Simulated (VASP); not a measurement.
# GaSb (P3m1) in VASP: single point with PBE

Aim: the single point of GaSb with PBE.

All numbers are computed with VASP 6.6.1; they aren't measurements. Logs are shortened: lines on timing, memory, paths and dates and some standing lists are left out, and cuts for length are marked.

### 1 The cell of the first run

The structure is trigonal, space group P3m1 (No. 156). Conventional cell: a = 4.394 Å, b = 4.394 Å, c = 11.013 Å, α = 90.00°, β = 90.00°, γ = 120.00°. Ga (site symmetry 3m) has 4 Sb at 2.69 Å within 3.5 Å. Within 3.5 Å of Ga (site symmetry 3m) lie 4 Sb at 2.69 Å. Within 3.5 Å of Ga (site symmetry 3m) lie 4 Sb at 2.69 to 2.94 Å. Within 3.5 Å of Sb (site symmetry 3m) lie 4 Ga at 2.69 to 2.94 Å. Within 3.5 Å of Sb (site symmetry 3m) lie 4 Ga at 2.69 Å. Within 3.5 Å of Sb (site symmetry 3m) lie 4 Ga at 2.69 Å.

### 2 Single point, PBE (the distance across one plane changed)

INCAR reads:

```
  PREC = Accurate
  ENCUT = 500
  EDIFF = 1E-6
  ISMEAR = 0
  SIGMA = 0.15
  LREAL = False
  LASPH = True
  NELM = 120
  ALGO = Normal
  ISIF = 2
  LWAVE = False
  LCHARG = True
  GGA = PE
  LELF = True
  LVHAR = True
  NBANDS = 36
  GGA_COMPAT = False
```

KPOINTS reads:

```
regular mesh
0
Gamma
  16 16 6
```

POSCAR reads:

```
GaSb
1.0
    3.1069206325     -3.1069206325      0.0000000000
    3.1069206325      0.0000000000     -3.1069206325
    6.3581788324      6.3581788324      6.3581788324
Ga Sb
3 3
Direct
    1.0000000000      0.0000000000      0.7737275499
    0.3333333333      0.3333333333      0.4479612453
    0.6666666667      0.6666666667      0.1221949408
    0.6666666667      0.6666666667      0.8551691260
    1.0000000000      1.0000000000      0.5294028215
    0.3333333333      0.3333333333      0.2036365170
```

Potentials or basis: VASP PAW PBE potentials, release 64 (Ga_d, Sb).

Run with:

```bash
$ cat potpaw_PBE.64/Ga_d/POTCAR potpaw_PBE.64/Sb/POTCAR > POTCAR
$ mpirun -np 1 vasp_std > vasp.out
```

OUTCAR:

```text
PREC = Accurate
   ENCUT = 500
   EDIFF = 1E-6
   ISMEAR = 0
   LREAL = False
   LASPH = True
   NELM = 120
   ISIF = 2
   GGA = PE

 ion  position               nearest neighbor table
   1  0.000  0.000  0.774-   4 2.69   4 2.69   4 2.69   5 2.69
   2  0.333  0.333  0.448-   6 2.69   5 2.69   5 2.69   5 2.69
   3  0.667  0.667  0.122-   6 2.69   6 2.69   6 2.69   4 2.94
   4  0.667  0.667  0.855-   1 2.69   1 2.69   1 2.69   3 2.94
   5  0.000  0.000  0.529-   2 2.69   1 2.69   2 2.69   2 2.69
   6  0.333  0.333  0.204-   2 2.69   3 2.69   3 2.69   3 2.69

  LATTYP: Found a hexagonal cell.
 ALAT       =     4.3938492957
 C/A-ratio  =     2.5063874612

  Lattice vectors:

 A1 = (  -3.1069206325,   0.0000000000,   3.1069206325)
 A2 = (   3.1069206325,  -3.1069206325,   0.0000000000)
 A3 = (   6.3581788324,   6.3581788324,   6.3581788324)

Analysis of symmetry for initial positions (statically):
=====================================================================
 Subroutine PRICEL returns:
 Original cell was already a primitive cell.

 Routine SETGRP: Setting up the symmetry group for a
 hexagonal supercell.

 Subroutine GETGRP returns: Found  6 space group operations
 (whereof  6 operations were pure point group operations)
 out of a pool of 24 trial point group operations.

The static configuration has the point symmetry C_3v.

Analysis of symmetry for dynamics (positions and initial velocities):
=====================================================================
 Subroutine PRICEL returns:
 Original cell was already a primitive cell.

 Routine SETGRP: Setting up the symmetry group for a
 hexagonal supercell.

 Subroutine GETGRP returns: Found  6 space group operations
 (whereof  6 operations were pure point group operations)
 out of a pool of 24 trial point group operations.

The dynamic configuration has the point symmetry C_3v.

 Subroutine INISYM returns: Found  6 space group operations
 (whereof  6 operations are pure point group operations),
 and found     1 'primitive' translations

----------------------------------------------------------------------------------------

                                     Primitive cell

  volume of cell :     184.1257

  direct lattice vectors                    reciprocal lattice vectors
     3.106920633 -3.106920633  0.000000000     0.107287367 -0.214574733  0.107287367
     3.106920633  0.000000000 -3.106920633     0.107287367  0.107287367 -0.214574733
     6.358178832  6.358178832  6.358178832     0.052425913  0.052425913  0.052425913

  length of vectors
     4.393849296  4.393849296 11.012688781     0.262799304  0.262799304  0.090804346

  position of ions in fractional coordinates (direct lattice)
     0.000000000  0.000000000  0.773727550
     0.333333333  0.333333333  0.447961245
     0.666666667  0.666666667  0.122194941
     0.666666667  0.666666667  0.855169126
     0.000000000  0.000000000  0.529402821
     0.333333333  0.333333333  0.203636517

  ion indices of the primitive-cell ions
   primitive index   ion index
                 1           1
                 2           2
                 3           3
                 4           4
                 5           5
                 6           6

----------------------------------------------------------------------------------------

 KPOINTS: regular mesh

Automatic generation of k-mesh.
 Grid dimensions read from file:
 generate k-points for:   16   16    6

 Generating k-lattice:

  Cartesian coordinates                     Fractional coordinates (reciprocal lattice)
     0.006705460 -0.013410921  0.006705460     0.062500000  0.000000000  0.000000000
     0.006705460  0.006705460 -0.013410921     0.000000000  0.062500000  0.000000000
     0.008737652  0.008737652  0.008737652     0.000000000  0.000000000  0.166666667

  Length of vectors
     0.016424957  0.016424957  0.015134058

  Shift w.r.t. Gamma in fractional coordinates (k-lattice)
     0.000000000  0.000000000  0.000000000

 Subroutine IBZKPT returns following result:
 ===========================================

 Found    162 irreducible k-points:

 Following reciprocal coordinates:
            Coordinates               Weight
  0.000000  0.000000  0.000000      1.000000
  0.062500  0.000000  0.000000      6.000000
  0.125000  0.000000  0.000000      6.000000
  0.187500  0.000000  0.000000      6.000000
  0.250000  0.000000  0.000000      6.000000
  0.312500  0.000000  0.000000      6.000000
[... 16 lines left out ...]
  0.375000  0.187500  0.000000      6.000000
  0.437500  0.187500  0.000000     12.000000
 [... further k-points ...]
   k-points           NKPTS =    162   k-points in BZ     NKDIM =    162   number of bands    NBANDS=     36
   number of dos      NEDOS =    301   number of ions     NIONS =      6
   total plane-waves  NPLWV =  81920
   dimension x,y,z NGX =    32 NGY =   32 NGZ =   80
   dimension x,y,z NGXF=    64 NGYF=   64 NGZF=  160
   ions per type =               3   3
   NGX,Y,Z   is equivalent  to a cutoff of  12.11, 12.11, 12.08 a.u.
   NGXF,Y,Z  is equivalent  to a cutoff of  24.22, 24.22, 24.15 a.u.
 SYSTEM =  unknown system
   PREC   = accura    normal or accurate (medium, high low for compatibility)
   ISTART =      0    job   : 0-new  1-cont  2-samecut
   ICHARG =      2    charge: 1-file 2-atom 10-const
   ISPIN  =      1    spin polarized calculation?
   LNONCOLLINEAR =      F non collinear calculations
   LSORBIT =      F    spin-orbit coupling
   LASPH  =      T    aspherical Exc in radial PAW
   ENCUT  =  500.0 eV  36.75 Ry    6.06 a.u.   8.01  8.01 20.08*2*pi/ulx,y,z
   NELM   =    120;   NELMIN=  2; NELMDL= -5     # of ELM steps
   EDIFF  = 0.1E-05   stopping-criterion for ELM
   LREAL  =      F    real-space projection
   EDIFFG = 0.1E-04   stopping-criterion for IOM
   NSW    =      0    number of steps for IOM
   IBRION =     -1    ionic relax: 0-MD 1-quasi-New 2-CG
   NFREE  =      0    steps in history (QN), initial steepest desc. (CG)
   ISIF   =      2    stress and relaxation
   ISYM   =      2    0-nonsym 1-usesym 2-fastsym
   POTIM  = 0.5000    time-step for ionic-motion
   TEBEG  =    0.0;   TEEND  =   0.0 temperature during run
   PSTRESS=    0.0 pullay stress
   NELECT =      54.0000    total number of electrons
   NUPDOWN=      -1.0000    fix difference up-down
   EMIN   =  10.00;   EMAX   =-10.00  energy-range for DOS
   EFERMI =   0.00;   METHOD = LEGACY
   ISMEAR =     0;   SIGMA  =   0.15  broadening in eV -4-tet -1-fermi 0-gaus
   EFERMI_NEDOS =   21; number of points for ismear=-14 and -15
   IALGO  =     38    algorithm
   IMIX   =      4    mixing-type and parameters
     AMIX     =   0.40;   BMIX     =  1.00
     AMIX_MAG =   1.60;   BMIX_MAG =  1.00
  volume/ion in A,a.u.               =      30.69       207.09
  Fermi-wavevector in a.u.,A,eV,Ry     =   1.087680  2.055418 16.096355  1.183049
  Thomas-Fermi vector in A             =   2.223845
   LORBIT       =      0    0 simple, 1 ext, 2 COOP (PROOUT), +10 PAW based schemes
   GGA     = PE    functional components
   LHFCALC =     F    Hartree Fock is set to
   AEXX    =    0.0000 exact exchange contribution
   IVDW    =     0    specifies the selected vdW correction
   LEPSILON=     F    determine dielectric tensor
   LRPA    =     F    only Hartree local field effects (RPA)
 non-spin polarized calculation
 Gauss-broadening in eV      SIGMA  =   0.15
  energy-cutoff  :      500.00
  volume of cell :      184.13
 maximum number of plane-waves:      4708
   NGX = 17   NGY = 17   NGZ = 41

 number of electron      54.0000001 magnetization

 Free energy of the ion-electron system (eV)
  ---------------------------------------------------
  ext. energy  EPLUGINS =         0.00000000
  ---------------------------------------------------
  free energy    TOTEN  =       -22.00739955 eV

  energy without entropy =      -22.00655815  energy(sigma->0) =      -22.00697885

 E-fermi :   4.3039     XC(G=0):  -8.7864

 val. band max:        4.2203781198   @ k =   0.0000   0.0000   0.0000
 cond. band min:       4.4000704275   @ k =   0.5000   0.0000   0.5000
 fundamental gap:      0.1796923077
 Fermi energy:         4.3039324234

 k-point     1 :       0.0000    0.0000    0.0000
  band No.  band energies     occupation
      1     -10.7876      2.00000
      2     -10.7700      2.00000
      3     -10.7700      2.00000
      4     -10.7685      2.00000
      5     -10.7626      2.00000
      6     -10.7626      2.00000
[... 28 lines left out ...]
     35       7.9176      0.00000
     36       7.9755      0.00000

 k-point     2 :       0.0625    0.0000    0.0000
  band No.  band energies     occupation
      1     -10.7882      2.00000
      2     -10.7720      2.00000
      3     -10.7696      2.00000
      4     -10.7665      2.00000
      5     -10.7628      2.00000
      6     -10.7622      2.00000
[... 28 lines left out ...]
     35       7.9049      0.00000
     36       8.0214      0.00000

 k-point     3 :       0.1250    0.0000    0.0000
  band No.  band energies     occupation
      1     -10.7901      2.00000
      2     -10.7748      2.00000
      3     -10.7685      2.00000
      4     -10.7641      2.00000
      5     -10.7628      2.00000
      6     -10.7610      2.00000
[... 28 lines left out ...]
     35       8.0505      0.00000
     36       8.1003      0.00000
[... 742 lines left out ...]
 k-point    23 :       0.3750    0.1875    0.0000
  band No.  band energies     occupation
      1     -10.7998      2.00000
      2     -10.7857      2.00000
      3     -10.7633      2.00000
      4     -10.7613      2.00000
      5     -10.7576      2.00000
      6     -10.7547      2.00000
[... 28 lines left out ...]
     35       8.4973      0.00000
     36       8.6185      0.00000

 k-point    24 :       0.4375    0.1875    0.0000
  band No.  band energies     occupation
      1     -10.8019      2.00000
      2     -10.7882      2.00000
      3     -10.7621      2.00000
      4     -10.7604      2.00000
      5     -10.7568      2.00000
      6     -10.7536      2.00000
[... 28 lines left out ...]
     35       8.7408      0.00000
     36       9.0122      0.00000

 [... further k-points ...]

------------------------ aborting loop because EDIFF is reached ----------------------------------------

  FORCE on cell =-STRESS in cart. coord.  units (eV):
  Direction    XX          YY          ZZ          XY          YZ          ZX
  --------------------------------------------------------------------------------------
  -------------------------------------------------------------------------------------
  Total       -0.7232401     -0.7232401     -0.7232401     -0.7291512     -0.7291512     -0.7291512
  in kB       -6.2933051     -6.2933051     -6.2933051     -6.3447403     -6.3447403     -6.3447403
  external PRESSURE =      -6.2933051 kB  Pullay stress =       0.0000000 kB

 VOLUME and BASIS-vectors are now :
 -----------------------------------------------------------------------------
  energy-cutoff  :      500.00
  volume of cell :      184.13
      direct lattice vectors                 reciprocal lattice vectors
     3.106920633 -3.106920633  0.000000000     0.107287367 -0.214574733  0.107287367
     3.106920633  0.000000000 -3.106920633     0.107287367  0.107287367 -0.214574733
     6.358178832  6.358178832  6.358178832     0.052425913  0.052425913  0.052425913

 POSITION                                       TOTAL-FORCE (eV/Angst)
 -----------------------------------------------------------------------------------
      4.91950      4.91950      4.91950         0.061041      0.061041      0.061041
      4.91950      1.81258      1.81258         0.026985      0.026985      0.026985
      4.91950     -1.29434     -1.29434        -0.387854     -0.387854     -0.387854
      9.57988      3.36604      3.36604         0.418386      0.418386      0.418386
      3.36604      3.36604      3.36604        -0.026519     -0.026519     -0.026519
      3.36604      0.25912      0.25912        -0.092039     -0.092039     -0.092039
 -----------------------------------------------------------------------------------
    total drift:                                0.000091      0.000094      0.000094

  FREE ENERGIE OF THE ION-ELECTRON SYSTEM (eV)
  ---------------------------------------------------
  free  energy   TOTEN  =       -22.0073995524 eV

  energy  without entropy=      -22.0065581469  energy(sigma->0) =      -22.00697885
```

Wall time 23 min (1 thread of Intel Xeon 8259CL, shared host); peak memory 0.86 GiB.

Results:

```yaml
Free_energy: -22.0074 eV
Pressure: -0.6 GPa
Largest_force: 0.725 eV/Å
Band_gap_on_the_k_mesh: 0.05 eV
```

Forces on the atoms (eV/Å):
```
Ga   0.061  0.061  0.061
Ga   0.027  0.027  0.027
Ga  -0.388 -0.388 -0.388
Sb   0.418  0.418  0.418
Sb  -0.027 -0.027 -0.027
Sb  -0.092 -0.092 -0.092
```

Caveat: the cell differs from its parent crystal (the distance across one plane changed); the smearing spreads over this small gap; semilocal functionals underestimate gaps, and a narrow one can read as zero; spin-orbit coupling is left out, which moves the levels of the heavy elements.

The gap in the log of VASP goes by the Fermi energy; the results here count the filled bands.